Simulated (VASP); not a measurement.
# TiO2 in VASP: further runs

TiO2 is run at these levels: PBE+U; tasks: single point.

All numbers are computed with VASP 6.6.1; they aren't measurements. Logs are shortened: lines on timing, memory, paths and dates and some standing lists are left out, and cuts for length are marked.

## (1) The cell of the first run

The typed cell holds 6 atoms: a = 3.817 Å, b = 3.817 Å, c = 5.585 Å, α = 109.98°, β = 109.98°, γ = 90.00°.

## (2) Single point, PBE+U

Contents of INCAR:

```
SYSTEM = TiO2
PREC = Accurate
ENCUT = 520
EDIFF = 1E-6
ISMEAR = 0
SIGMA = 0.02
LREAL = .False.
LASPH = .True.
NELM = 150
ALGO = Normal
ISIF = 2
LWAVE = .False.
LCHARG = .False.
LMAXMIX = 4
LDAU = .True.
LDAUTYPE = 2
LDAUL = 2 -1
LDAUU = 4 0
LDAUJ = 0 0
LDAUPRINT = 1
GGA = PE
NBANDS = 33
```

Contents of KPOINTS:

```
regular mesh
0
Gamma
  6 6 6
  0 0 0
```

Contents of POSCAR:

```
TiO2
1.0
    2.6992577421     -2.6993327510     -0.0201419663
    2.6992577421      2.6993327510     -0.0201419663
   -2.6626393613      0.0000000000      4.9098560589
Ti O
2 4
Direct
    0.1250069486      0.8749930514      0.2500000000
    0.8749930514      0.1250069486      0.7500000000
    0.3302226688      0.0802459441      0.6604550595
    0.6697773312      0.9197540559      0.3395449405
    0.9197540559      0.6697773312      0.8395449405
    0.0802459441      0.3302226688      0.1604550595
```

Potentials or basis: VASP PAW PBE potentials, release 64 (Ti_sv, O).

Started as:

```sh
$ cat potpaw_PBE.64/Ti_sv/POTCAR potpaw_PBE.64/O/POTCAR > POTCAR
$ mpirun -np 1 vasp_std > vasp.out
```

OUTCAR:

```text
SYSTEM = TiO2
   PREC = Accurate
   ENCUT = 520
   EDIFF = 1E-6
   ISMEAR = 0
   LREAL = .False.
   LASPH = .True.
   NELM = 150
   ISIF = 2
   GGA = PE

 ion  position               nearest neighbor table
   1  0.125  0.875  0.250-   4 1.96   6 1.96   4 1.96   6 1.96   3 2.01   5 2.01
   2  0.875  0.125  0.750-   3 1.96   5 1.96   5 1.96   3 1.96   6 2.01   4 2.01
   3  0.330  0.080  0.660-   2 1.96   2 1.96   1 2.01
   4  0.670  0.920  0.340-   1 1.96   1 1.96   2 2.01
   5  0.920  0.670  0.840-   2 1.96   2 1.96   1 2.01
   6  0.080  0.330  0.160-   1 1.96   1 1.96   2 2.01

  LATTYP: Found a base centered monoclinic cell.
 ALAT       =     5.3986657822
 B/A-ratio  =     0.9999999481
 C/A-ratio  =     1.0345830161
 COS(beta)  =    -0.4832630161

  Lattice vectors:

 A1 = (   2.6992577421,  -2.6993327510,  -0.0201419663)
 A2 = (   2.6992577421,   2.6993327510,  -0.0201419663)
 A3 = (  -2.6626393613,   0.0000000000,   4.9098560589)

Analysis of symmetry for initial positions (statically):
=====================================================================
 Subroutine PRICEL returns:
 Original cell was already a primitive cell.

 Routine SETGRP: Setting up the symmetry group for a
 base centered monoclinic supercell.

 Subroutine GETGRP returns: Found  4 space group operations
 (whereof  2 operations were pure point group operations)
 out of a pool of  4 trial point group operations.

The static configuration has the point symmetry S_2 .
 The point group associated with its full space group is C_2h.

Analysis of symmetry for dynamics (positions and initial velocities):
=====================================================================
 Subroutine PRICEL returns:
 Original cell was already a primitive cell.

 Routine SETGRP: Setting up the symmetry group for a
 base centered monoclinic supercell.

 Subroutine GETGRP returns: Found  4 space group operations
 (whereof  2 operations were pure point group operations)
 out of a pool of  4 trial point group operations.

The dynamic configuration has the point symmetry S_2 .
 The point group associated with its full space group is C_2h.

 Subroutine INISYM returns: Found  4 space group operations
 (whereof  2 operations are pure point group operations),
 and found     1 'primitive' translations

----------------------------------------------------------------------------------------

                                     Primitive cell

  volume of cell :      71.2588

  direct lattice vectors                    reciprocal lattice vectors
     2.699257742 -2.699332751 -0.020141966     0.185988749 -0.185230961  0.100862624
     2.699257742  2.699332751 -0.020141966     0.185988749  0.185230961  0.100862624
    -2.662639361  0.000000000  4.909856059     0.001525983  0.000000000  0.204499507

  length of vectors
     3.817433085  3.817433085  5.585367928     0.281203828  0.281203828  0.204505200

  position of ions in fractional coordinates (direct lattice)
     0.125006949  0.874993051  0.250000000
     0.874993051  0.125006949  0.750000000
     0.330222669  0.080245944  0.660455060
     0.669777331  0.919754056  0.339544940
     0.919754056  0.669777331  0.839544940
     0.080245944  0.330222669  0.160455060

  ion indices of the primitive-cell ions
   primitive index   ion index
                 1           1
                 2           2
                 3           3
                 4           4
                 5           5
                 6           6

----------------------------------------------------------------------------------------

 KPOINTS: regular mesh

Automatic generation of k-mesh.
 Grid dimensions read from file:
 generate k-points for:    6    6    6

 Generating k-lattice:
[... 62 lines left out ...]
   EDIFF  = 0.1E-05   stopping-criterion for ELM
   LREAL  =      F    real-space projection
   EDIFFG = 0.1E-04   stopping-criterion for IOM
   NSW    =      0    number of steps for IOM
   IBRION =     -1    ionic relax: 0-MD 1-quasi-New 2-CG
   NFREE  =      0    steps in history (QN), initial steepest desc. (CG)
   ISIF   =      2    stress and relaxation
   ISYM   =      2    0-nonsym 1-usesym 2-fastsym
   POTIM  = 0.5000    time-step for ionic-motion
   TEBEG  =    0.0;   TEEND  =   0.0 temperature during run
   PSTRESS=    0.0 pullay stress
   NELECT =      48.0000    total number of electrons
   NUPDOWN=      -1.0000    fix difference up-down
   EMIN   =  10.00;   EMAX   =-10.00  energy-range for DOS
   EFERMI =   0.00;   METHOD = LEGACY
   ISMEAR =     0;   SIGMA  =   0.02  broadening in eV -4-tet -1-fermi 0-gaus
   EFERMI_NEDOS =   21; number of points for ismear=-14 and -15
   IALGO  =     38    algorithm
   IMIX   =      4    mixing-type and parameters
     AMIX     =   0.40;   BMIX     =  1.00
     AMIX_MAG =   1.60;   BMIX_MAG =  1.00
  volume/ion in A,a.u.               =      11.88        80.15
  Fermi-wavevector in a.u.,A,eV,Ry     =   1.435079  2.711906 28.020533  2.059451
  Thomas-Fermi vector in A             =   2.554417
   LORBIT       =      0    0 simple, 1 ext, 2 COOP (PROOUT), +10 PAW based schemes
 LDA+U is selected, type is set to LDAUTYPE =  2
   angular momentum for each species LDAUL =     2   -1
   U (eV)           for each species LDAUU =   4.0  0.0
   J (eV)           for each species LDAUJ =   0.0  0.0
   GGA     = PE    functional components
   LHFCALC =     F    Hartree Fock is set to
   AEXX    =    0.0000 exact exchange contribution
   IVDW    =     0    specifies the selected vdW correction
   LEPSILON=     F    determine dielectric tensor
   LRPA    =     F    only Hartree local field effects (RPA)
 non-spin polarized calculation
 Gauss-broadening in eV      SIGMA  =   0.02
  energy-cutoff  :      520.00
  volume of cell :       71.26
 maximum number of plane-waves:      1937
   NGX = 15   NGY = 15   NGZ = 21

atom =   1  type =  1  l = 2

 onsite density matrix

spin component  1

  0.2455 -0.0011 -0.0000 -0.0000 -0.0000
 -0.0011  0.1000  0.0000 -0.0000 -0.0000
 -0.0000  0.0000  0.2444  0.0019  0.0000
 -0.0000 -0.0000  0.0019  0.1000 -0.0000
 -0.0000 -0.0000  0.0000 -0.0000  0.1037

spin component  2

  0.2455 -0.0011 -0.0000 -0.0000 -0.0000
 -0.0011  0.1000  0.0000 -0.0000 -0.0000
 -0.0000  0.0000  0.2444  0.0019  0.0000
 -0.0000 -0.0000  0.0019  0.1000 -0.0000
 -0.0000 -0.0000  0.0000 -0.0000  0.1037

 occupancies and eigenvectors

  o =  0.1000  v = -0.0000 -0.0000  0.0130 -0.9999 -0.0081  0.0000  0.0000  0.0000  0.0000  0.0000      0.0000  0.0000  0.0000  0.0000  0.0000  0.0000  0.0000  0.0000  0.0000  0.0000
  o =  0.1000  v =  0.0000  0.0000  0.0000  0.0000  0.0000 -0.0000 -0.0000  0.0130 -0.9999 -0.0081      0.0000  0.0000  0.0000  0.0000  0.0000  0.0000  0.0000  0.0000  0.0000  0.0000
  o =  0.1000  v =  0.0000  0.0000  0.0000  0.0000  0.0000  0.0075  1.0000  0.0000 -0.0000 -0.0000      0.0000  0.0000  0.0000  0.0000  0.0000  0.0000  0.0000  0.0000  0.0000  0.0000
  o =  0.1000  v =  0.0075  1.0000  0.0000 -0.0000 -0.0000  0.0000  0.0000  0.0000  0.0000  0.0000      0.0000  0.0000  0.0000  0.0000  0.0000  0.0000  0.0000  0.0000  0.0000  0.0000
  o =  0.1037  v =  0.0000 -0.0000  0.0001 -0.0081  1.0000  0.0000  0.0000  0.0000  0.0000  0.0000      0.0000  0.0000  0.0000  0.0000  0.0000  0.0000  0.0000  0.0000  0.0000  0.0000
  o =  0.1037  v =  0.0000  0.0000  0.0000  0.0000  0.0000  0.0000 -0.0000  0.0001 -0.0081  1.0000      0.0000  0.0000  0.0000  0.0000  0.0000  0.0000  0.0000  0.0000  0.0000  0.0000
  o =  0.2444  v = -0.0000  0.0000 -0.9999 -0.0130 -0.0000  0.0000  0.0000  0.0000  0.0000  0.0000      0.0000  0.0000  0.0000  0.0000  0.0000  0.0000  0.0000  0.0000  0.0000  0.0000
  o =  0.2444  v =  0.0000  0.0000  0.0000  0.0000  0.0000 -0.0000  0.0000 -0.9999 -0.0130 -0.0000      0.0000  0.0000  0.0000  0.0000  0.0000  0.0000  0.0000  0.0000  0.0000  0.0000
  o =  0.2455  v = -1.0000  0.0075  0.0000  0.0000  0.0000  0.0000  0.0000  0.0000  0.0000  0.0000      0.0000  0.0000  0.0000  0.0000  0.0000  0.0000  0.0000  0.0000  0.0000  0.0000
  o =  0.2455  v =  0.0000  0.0000  0.0000  0.0000  0.0000 -1.0000  0.0075  0.0000  0.0000  0.0000      0.0000  0.0000  0.0000  0.0000  0.0000  0.0000  0.0000  0.0000  0.0000  0.0000

atom =   2  type =  1  l = 2

 onsite density matrix

spin component  1

  0.2455 -0.0011 -0.0000 -0.0000 -0.0000
 -0.0011  0.1000  0.0000 -0.0000 -0.0000
 -0.0000  0.0000  0.2444  0.0019  0.0000
 -0.0000 -0.0000  0.0019  0.1000 -0.0000
 -0.0000 -0.0000  0.0000 -0.0000  0.1037

spin component  2

  0.2455 -0.0011 -0.0000 -0.0000 -0.0000
 -0.0011  0.1000  0.0000 -0.0000 -0.0000
 -0.0000  0.0000  0.2444  0.0019  0.0000
 -0.0000 -0.0000  0.0019  0.1000 -0.0000
 -0.0000 -0.0000  0.0000 -0.0000  0.1037

 occupancies and eigenvectors

  o =  0.1000  v = -0.0000 -0.0000  0.0130 -0.9999 -0.0081  0.0000  0.0000  0.0000  0.0000  0.0000      0.0000  0.0000  0.0000  0.0000  0.0000  0.0000  0.0000  0.0000  0.0000  0.0000
  o =  0.1000  v =  0.0000  0.0000  0.0000  0.0000  0.0000 -0.0000 -0.0000  0.0130 -0.9999 -0.0081      0.0000  0.0000  0.0000  0.0000  0.0000  0.0000  0.0000  0.0000  0.0000  0.0000
  o =  0.1000  v =  0.0000  0.0000  0.0000  0.0000  0.0000  0.0075  1.0000  0.0000 -0.0000 -0.0000      0.0000  0.0000  0.0000  0.0000  0.0000  0.0000  0.0000  0.0000  0.0000  0.0000
  o =  0.1000  v =  0.0075  1.0000  0.0000 -0.0000 -0.0000  0.0000  0.0000  0.0000  0.0000  0.0000      0.0000  0.0000  0.0000  0.0000  0.0000  0.0000  0.0000  0.0000  0.0000  0.0000
  o =  0.1037  v =  0.0000 -0.0000  0.0001 -0.0081  1.0000  0.0000  0.0000  0.0000  0.0000  0.0000      0.0000  0.0000  0.0000  0.0000  0.0000  0.0000  0.0000  0.0000  0.0000  0.0000
  o =  0.1037  v =  0.0000  0.0000  0.0000  0.0000  0.0000  0.0000 -0.0000  0.0001 -0.0081  1.0000      0.0000  0.0000  0.0000  0.0000  0.0000  0.0000  0.0000  0.0000  0.0000  0.0000
  o =  0.2444  v = -0.0000  0.0000 -0.9999 -0.0130 -0.0000  0.0000  0.0000  0.0000  0.0000  0.0000      0.0000  0.0000  0.0000  0.0000  0.0000  0.0000  0.0000  0.0000  0.0000  0.0000
  o =  0.2444  v =  0.0000  0.0000  0.0000  0.0000  0.0000 -0.0000  0.0000 -0.9999 -0.0130 -0.0000      0.0000  0.0000  0.0000  0.0000  0.0000  0.0000  0.0000  0.0000  0.0000  0.0000
  o =  0.2455  v = -1.0000  0.0075  0.0000  0.0000  0.0000  0.0000  0.0000  0.0000  0.0000  0.0000      0.0000  0.0000  0.0000  0.0000  0.0000  0.0000  0.0000  0.0000  0.0000  0.0000
  o =  0.2455  v =  0.0000  0.0000  0.0000  0.0000  0.0000 -1.0000  0.0075  0.0000  0.0000  0.0000      0.0000  0.0000  0.0000  0.0000  0.0000  0.0000  0.0000  0.0000  0.0000  0.0000

 number of electron      47.9999989 magnetization

 Free energy of the ion-electron system (eV)
  ---------------------------------------------------
  ext. energy  EPLUGINS =         0.00000000
  ---------------------------------------------------
  free energy    TOTEN  =       -48.50079869 eV

  energy without entropy =      -48.50079869  energy(sigma->0) =      -48.50079869

 E-fermi :   3.2476     XC(G=0): -10.5135

 val. band max:        3.1581630079   @ k =   0.5000   0.5000   0.0000
 cond. band min:       5.8821787817   @ k =   0.0000   0.0000   0.0000
 fundamental gap:      2.7240157738
 Fermi energy:         3.2476159287

 k-point     1 :       0.0000    0.0000    0.0000
  band No.  band energies     occupation
      1     -54.2963      2.00000
      2     -54.2519      2.00000
      3     -30.6462      2.00000
      4     -30.4496      2.00000
      5     -30.4496      2.00000
      6     -30.3957      2.00000
[... 853 lines left out ...]
     32       9.1912      0.00000
     33       9.2965      0.00000

 [... further k-points ...]

------------------------ aborting loop because EDIFF is reached ----------------------------------------

  FORCE on cell =-STRESS in cart. coord.  units (eV):
  Direction    XX          YY          ZZ          XY          YZ          ZX
  --------------------------------------------------------------------------------------
  -------------------------------------------------------------------------------------
  Total        2.0011494      2.0009832      1.5845900      0.0000000      0.0000000     -0.0035969
  in kB       44.9936862     44.9899497     35.6277981      0.0000000      0.0000000     -0.0808716
  external PRESSURE =      41.8704780 kB  Pullay stress =       0.0000000 kB

 VOLUME and BASIS-vectors are now :
 -----------------------------------------------------------------------------
  energy-cutoff  :      520.00
  volume of cell :       71.26
      direct lattice vectors                 reciprocal lattice vectors
     2.699257742 -2.699332751 -0.020141966     0.185988749 -0.185230961  0.100862624
     2.699257742  2.699332751 -0.020141966     0.185988749  0.185230961  0.100862624
    -2.662639361  0.000000000  4.909856059     0.001525983  0.000000000  0.204499507

 POSITION                                       TOTAL-FORCE (eV/Angst)
 -----------------------------------------------------------------------------------
      2.03360      2.02446      1.20732         0.000000      0.000039      0.000000
      0.70228     -2.02446      3.66225         0.000000     -0.000039      0.000000
     -0.65059     -0.67477      3.23447         0.001063     -0.000078      0.151767
      3.38647      0.67477      1.63510        -0.001063      0.000078     -0.151767
      2.05515     -0.67477      4.09003        -0.001063     -0.000078     -0.151767
      0.68073      0.67477      0.77954         0.001063      0.000078      0.151767
 -----------------------------------------------------------------------------------
    total drift:                               -0.000000      0.000000      0.000000

  FREE ENERGIE OF THE ION-ELECTRON SYSTEM (eV)
  ---------------------------------------------------
  free  energy   TOTEN  =       -48.5007986857 eV

  energy  without entropy=      -48.5007986857  energy(sigma->0) =      -48.50079869
```

Wall time 2.7 min (1 thread of Intel Xeon Platinum 8259CL at 2.50GHz (Skylake/Cascade Lake), shared host); peak memory 0.25 GiB.

What came out:

```yaml
Free_energy: -48.5008 eV
Pressure: 4.2 GPa
Largest_force: 0.152 eV/Å
Band_gap_on_the_k_mesh: 2.72 eV (least direct gap 2.97 eV)
```

Forces on the atoms (eV/Å):
```
Ti   0.000  0.000  0.000
Ti   0.000  0.000  0.000
O    0.001  0.000  0.152
O   -0.001  0.000 -0.152
O   -0.001  0.000 -0.152
O    0.001  0.000  0.152
```

Eigenvalues of the final occupation matrices:
```tsv
site	spin	trace	eigenvalues
site 1 d	1	0.79	0.10 0.10 0.10 0.24 0.25
site 1 d	2	0.79	0.10 0.10 0.10 0.24 0.25
site 2 d	1	0.79	0.10 0.10 0.10 0.24 0.25
site 2 d	2	0.79	0.10 0.10 0.10 0.24 0.25
```

Caveat: the cell stands under pressure. A k mesh can miss the band edges.

## (3) Single point, PBE+U

Contents of INCAR:

```
PREC = Accurate
ENCUT = 520
EDIFF = 1E-6
ISMEAR = 0
SIGMA = 0.05
LREAL = F
LASPH = T
NELM = 150
ALGO = Normal
ISIF = 2
LWAVE = F
LCHARG = T
LMAXMIX = 4
LDAU = T
LDAUTYPE = 2
LDAUL = 2 -1
LDAUU = 4 0
LDAUJ = 0 0
LDAUPRINT = 1
GGA = PE
LELF = T
LVHAR = T
NBANDS = 33
```

Contents of KPOINTS:

```
regular mesh
0
Gamma
  6 6 6
```

POSCAR is that of step 2.

Potentials or basis: VASP PAW PBE potentials, release 64 (Ti_sv, O).

Started as:

```sh
$ cat potpaw_PBE.64/Ti_sv/POTCAR potpaw_PBE.64/O/POTCAR > POTCAR
$ mpirun -np 1 vasp_std > vasp.out
```

Run time: 2.7 min. Hardware: 1 thread of Intel Xeon Platinum 8259CL at 2.50GHz (Skylake/Cascade Lake), shared host; peak memory 0.25 GiB.

The run converged. Its results:

- Free energy: -48.5008 eV
- Pressure: 4.2 GPa
- Largest force: 0.152 eV/Å
- Band gap on the k mesh: 2.72 eV (least direct gap 2.97 eV)

Forces in eV/Å, atoms in the order of the input:
```
Ti   0.000  0.000  0.000
Ti   0.000  0.000  0.000
O    0.001  0.000  0.152
O   -0.001  0.000 -0.152
O   -0.001  0.000 -0.152
O    0.001  0.000  0.152
```

Stress tensor (GPa, compression positive):
```
 4.50  0.00 -0.01
 0.00  4.50  0.00
-0.01  0.00  3.56
```

Levels at points of the mesh, in eV from the valence-band top:
```tsv
k point	band 20	band 21	band 22	band 23	band 24	band 25	band 26	band 27	band 28	band 29
(0.00, 0.00, 0.00)	-0.75	-0.71	-0.71	-0.32	-0.32	2.72	3.40	4.46	4.46	4.49
(0.50, 0.00, 0.00)	-1.84	-1.67	-0.82	-0.77	-0.62	3.74	3.91	4.03	4.05	4.67
(0.50, 0.50, 0.00)	-2.40	-1.84	-1.84	0.00	0.00	3.74	3.74	4.16	4.16	5.24
(0.00, 0.00, 0.50)	-1.34	-1.17	-1.17	-0.04	-0.04	3.05	3.05	4.27	4.27	4.70
(0.50, 0.00, 0.50)	-1.84	-1.67	-0.82	-0.77	-0.62	3.74	3.91	4.03	4.05	4.67
(0.50, 0.50, 0.50)	-2.40	-1.84	-1.84	0.00	0.00	3.74	3.74	4.16	4.16	5.24
```

Eigenvalues of the final occupation matrices:
```tsv
site	spin	trace	eigenvalues
site 1 d	1	0.79	0.10 0.10 0.10 0.24 0.25
site 1 d	2	0.79	0.10 0.10 0.10 0.24 0.25
site 2 d	1	0.79	0.10 0.10 0.10 0.24 0.25
site 2 d	2	0.79	0.10 0.10 0.10 0.24 0.25
```

Caveat: the cell stands under pressure. A k mesh can miss the band edges.
